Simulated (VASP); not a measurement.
# Sc (I4/mmm) in VASP: notebook, part 2 of 2

VASP 6.6.1. The steps go on from the part before.

**4. Single point, PBEsol (strain +0.1312 x Voigt [1, 1, 0, 0, 0, 0])**

INCAR reads:

```
ALGO     = Fast           # electronic algorithm
EDIFF    = 1E-7           # SCF threshold, eV
ENCUT    = 520            # plane-wave cutoff, eV
GGA      = PS             # functional
ISIF     = 2              # what is computed and relaxed
ISMEAR   = 0              # smearing method
LASPH    = True           # aspherical terms in the spheres
LCHARG   = False          # write CHGCAR
LREAL    = False          # projectors in reciprocal space
LWAVE    = False          # write WAVECAR
NBANDS   = 12             # bands
NELM     = 100            # most SCF steps
PREC     = Accurate       # precision mode
SIGMA    = 0.15           # smearing width, eV
```

KPOINTS reads:

```
k-points
0
Gamma
  18 18 18
```

POSCAR reads:

```
Sc
1.0
    0.0000000000      2.5683896000      2.2705000000
    2.5683896000      0.0000000000      2.2705000000
    2.5683896000      2.5683896000      0.0000000000
Sc
1
Direct
    0.0000000000      0.0000000000      0.0000000000
```

Potentials or basis: VASP PAW PBE potentials, release 64 (Sc_sv).

Started as:

```bash
$ cat potpaw_PBE.64/Sc_sv/POTCAR > POTCAR
$ mpirun -np 1 vasp_std > vasp.out
```

OUTCAR:

```text
EDIFF = 1E-7
   ENCUT = 520
   GGA = PS
   ISIF = 2
   ISMEAR = 0
   LASPH = True
   LREAL = False
   NELM = 100
   PREC = Accurate

 ion  position               nearest neighbor table
   1  0.000  0.000  0.000-

  LATTYP: Found a body centered tetragonal cell.
 ALAT       =     3.6322514058
 C/A-ratio  =     1.2501887928

  Lattice vectors:

 A1 = (   0.0000000000,  -2.5683896000,  -2.2705000000)
 A2 = (   0.0000000000,   2.5683896000,  -2.2705000000)
 A3 = (   2.5683896000,   0.0000000000,   2.2705000000)

Analysis of symmetry for initial positions (statically):
=====================================================================
 Subroutine PRICEL returns:
 Original cell was already a primitive cell.

 Routine SETGRP: Setting up the symmetry group for a
 body centered tetragonal supercell.

 Subroutine GETGRP returns: Found 16 space group operations
 (whereof 16 operations were pure point group operations)
 out of a pool of 16 trial point group operations.

The static configuration has the point symmetry D_4h.

Analysis of symmetry for dynamics (positions and initial velocities):
=====================================================================
 Subroutine PRICEL returns:
 Original cell was already a primitive cell.

 Routine SETGRP: Setting up the symmetry group for a
 body centered tetragonal supercell.

 Subroutine GETGRP returns: Found 16 space group operations
 (whereof 16 operations were pure point group operations)
 out of a pool of 16 trial point group operations.

The dynamic configuration has the point symmetry D_4h.

 Subroutine INISYM returns: Found 16 space group operations
 (whereof 16 operations are pure point group operations),
 and found     1 'primitive' translations

----------------------------------------------------------------------------------------

                                     Primitive cell

  volume of cell :      29.9553

  direct lattice vectors                    reciprocal lattice vectors
[... 115 lines left out ...]
   LRPA    =     F    only Hartree local field effects (RPA)
 non-spin polarized calculation
 RMM-DIIS sequential band-by-band and
 Gauss-broadening in eV      SIGMA  =   0.15
  energy-cutoff  :      520.00
  volume of cell :       29.96
 maximum number of plane-waves:       829
 NGX is ok and might be reduce to    28

 number of electron      11.0000000 magnetization

 Free energy of the ion-electron system (eV)
  ---------------------------------------------------
  ext. energy  EPLUGINS =         0.00000000
  ---------------------------------------------------
  free energy    TOTEN  =        -6.35085650 eV

  energy without entropy =       -6.32111352  energy(sigma->0) =       -6.33598501

 E-fermi :   2.5783     XC(G=0):  -9.2255

 val. band max:        2.5752535757   @ k =   0.5000   0.0556   0.1111
 cond. band min:       2.5791331436   @ k =  -0.1111   0.3889   0.2778
 fundamental gap:      0.0038795678
 Fermi energy:         2.5783348745

 k-point     1 :       0.0000    0.0000    0.0000
  band No.  band energies     occupation
      1     -47.2048      2.00000
      2     -25.7827      2.00000
      3     -25.7782      2.00000
      4     -25.7782      2.00000
      5      -2.2062      2.00000
      6       3.7143      0.00000
      7       3.7143      0.00000
      8       4.2782      0.00000
      9       4.5390      0.00000
     10       5.1506      0.00000
     11      14.2667      0.00000
     12      16.2823      0.00000
[... 331 lines left out ...]
 k-point    24 :      -0.2222    0.0556    0.0000
  band No.  band energies     occupation
      1     -47.1928      2.00000
      2     -25.8702      2.00000
      3     -25.7976      2.00000
      4     -25.7940      2.00000
      5      -1.0289      2.00000
      6       3.2588      0.00000
      7       3.8179      0.00000
      8       4.2730      0.00000
      9       4.6550      0.00000
     10       5.1443      0.00000
     11      11.7002      0.00000
     12      14.5578      0.00000

 [... further k-points ...]

------------------------ aborting loop because EDIFF is reached ----------------------------------------

  FORCE on cell =-STRESS in cart. coord.  units (eV):
  Direction    XX          YY          ZZ          XY          YZ          ZX
  --------------------------------------------------------------------------------------
  -------------------------------------------------------------------------------------
  Total       -1.7486195     -1.7486195     -1.3972301      0.0000000      0.0000000     -0.0000000
  in kB      -93.5260504    -93.5260504    -74.7317605      0.0000000      0.0000000     -0.0000000
  external PRESSURE =     -87.2612871 kB  Pullay stress =       0.0000000 kB

 VOLUME and BASIS-vectors are now :
 -----------------------------------------------------------------------------
  energy-cutoff  :      520.00
  volume of cell :       29.96
      direct lattice vectors                 reciprocal lattice vectors
     0.000000000  2.568389600  2.270500000    -0.194674515  0.194674515  0.220215811
     2.568389600  0.000000000  2.270500000     0.194674515 -0.194674515  0.220215811
     2.568389600  2.568389600  0.000000000     0.194674515  0.194674515 -0.220215811

 POSITION                                       TOTAL-FORCE (eV/Angst)
 -----------------------------------------------------------------------------------
      0.00000      0.00000      0.00000         0.000000      0.000000      0.000000
 -----------------------------------------------------------------------------------
    total drift:                               -0.000000     -0.000000     -0.000000

  FREE ENERGIE OF THE ION-ELECTRON SYSTEM (eV)
  ---------------------------------------------------
  free  energy   TOTEN  =        -6.3508565002 eV

  energy  without entropy=       -6.3211135195  energy(sigma->0) =       -6.33598501
```

stdout:

```text
POSCAR found type information on POSCAR Sc
 POSCAR found :  1 types and       1 ions
 scaLAPACK will be used
 -----------------------------------------------------------------------------
|                                                                             |
|                                                                             |
|     You enforced a specific xc type in the INCAR file but a different       |
|     I HOPE YOU KNOW WHAT YOU ARE DOING!                                     |
|                                                                             |
 -----------------------------------------------------------------------------

 LDA part: xc-table for (Slater+PW92), standard interpolation
 POSCAR, INCAR and KPOINTS ok, starting setup
 FFT: planning ... GRIDC
 FFT: planning ... GRID_SOFT
 FFT: planning ... GRID
 WAVECAR not read
 entering main loop
```

Wall time 1.8 min (1 thread of Intel Xeon 6975P-C (Granite Rapids), shared host); peak memory 0.28 GiB.

What came out:

| Property | Result |
| --- | --- |
| Free energy | -6.3509 eV |
| Pressure | -8.7 GPa |
| Band gap on the k mesh | zero (an odd number of electrons rules out a gap without spin polarisation) |

Levels at points of the mesh, in eV from the Fermi level:
```csv
k point,band 3,band 4,band 5,band 6,band 7,band 8
"(0.00, 0.00, 0.00)",-28.36,-28.36,-4.78,1.14,1.14,1.70
"(0.50, 0.00, 0.00)",-28.40,-28.37,-1.57,0.02,0.86,1.58
"(0.50, 0.50, 0.00)",-28.46,-28.46,-1.03,-0.56,2.49,3.01
"(0.50, 0.00, 0.50)",-28.44,-28.39,-1.28,-0.29,0.92,2.92
```

Caveat: the cell differs from its parent crystal (strain +0.1312 x Voigt [1, 1, 0, 0, 0, 0]); the cell stands under tension; the PAW data sets were made with another functional, which shifts forces and pressure a little.

**5. Single point, PBEsol (strain +0.1500 x Voigt [1, 1, 0, 0, 0, 0])**

INCAR reads:

```
SYSTEM = Sc
PREC     = Accurate       ! precision mode
ENCUT    = 520            ! plane-wave cutoff, eV
EDIFF    = 1E-7           ! SCF threshold, eV
ISMEAR   = 0              ! smearing method
SIGMA    = 0.15           ! smearing width, eV
LREAL    = .FALSE.        ! projectors in reciprocal space
LASPH    = .TRUE.         ! aspherical terms in the spheres
NELM     = 100            ! most SCF steps
ALGO     = Fast           ! electronic algorithm
ISIF     = 2              ! what is computed and relaxed
LWAVE    = .FALSE.        ! write WAVECAR
LCHARG   = .FALSE.        ! write CHGCAR
GGA      = PS             ! functional
NBANDS   = 12             ! bands
```

KPOINTS reads:

```
Automatic mesh
0
G
  18 18 18
  0 0 0
```

POSCAR reads:

```
Sc
1.0
    0.0000000000      2.6110750000      2.2705000000
    2.6110750000      0.0000000000      2.2705000000
    2.6110750000      2.6110750000      0.0000000000
Sc
1
Direct
    0.0000000000      0.0000000000      0.0000000000
```

Started as:

```bash
$ cat potpaw_PBE.64/Sc_sv/POTCAR > POTCAR
$ mpirun -np 1 vasp_std > vasp.out
```

It took 1.7 min on 1 thread of Intel Xeon 6975P-C (Granite Rapids), shared host; peak memory 0.29 GiB.

The run converged. Its results:

| Property | Result |
| --- | --- |
| Free energy | -6.2905 eV |
| Pressure | -9.4 GPa |
| Band gap on the k mesh | zero (an odd number of electrons rules out a gap without spin polarisation) |

Stress tensor (GPa, compression positive):
```
-10.02   0.00   0.00
  0.00 -10.02   0.00
  0.00   0.00  -8.15
```

Levels at points of the mesh, in eV from the Fermi level:
```
           k point  band 2  band 3  band 4  band 5  band 6  band 7  band 8  band 9
(0.00, 0.00, 0.00)  -28.46  -28.46  -28.46   -4.71    1.08    1.08    1.68    1.83
(0.50, 0.00, 0.00)  -28.64  -28.50  -28.47   -1.53    0.00    0.79    1.57    2.69
(0.50, 0.50, 0.00)  -28.63  -28.55  -28.55   -0.96   -0.55    2.55    2.88    3.05
(0.50, 0.00, 0.50)  -28.63  -28.54  -28.49   -1.25   -0.25    0.80    2.76    2.80
```

Caveat: the cell differs from its parent crystal (strain +0.1500 x Voigt [1, 1, 0, 0, 0, 0]); the cell stands under tension; the PAW data sets were made with another functional, which shifts forces and pressure a little.

**6. Summary**

```csv
cell,further INCAR settings,gap on the mesh (eV),pressure (GPa)
"a = 3.036, b = 3.036, c = 2.850 Å, angles 62.0, 62.0, 56.0°, 1 atom",ALGO = Fast; EDIFF = 1e-06; NBANDS = 12,none,19.4
"a = 3.396, b = 3.396, c = 3.572 Å, angles 58.3, 58.3, 63.5°, 1 atom",ALGO = Fast; EDIFF = 1e-07; NBANDS = 12,none,-7.9
"a = 3.428, b = 3.428, c = 3.632 Å, angles 58.0, 58.0, 64.0°, 1 atom",ALGO = Fast; EDIFF = 1e-07; NBANDS = 12,none,-8.7
"a = 3.460, b = 3.460, c = 3.693 Å, angles 57.8, 57.8, 64.5°, 1 atom",ALGO = Fast; EDIFF = 1e-07; NBANDS = 12,none,-9.4
```

Alike in all rows: task single point; level PBEsol; potentials or basis VASP PAW PBE potentials, release 64 (Sc_sv); no spin polarisation; k mesh 18 × 18 × 18; cutoff (eV) 520; smearing gaussian 0.15 eV.

Caveats: the PAW data sets were made with another functional, which shifts forces and pressure a little; the cell stands under tension (at least some runs); the cell stands under pressure (at least some runs).

Absolute energies hang on the potentials; compare differences alone.
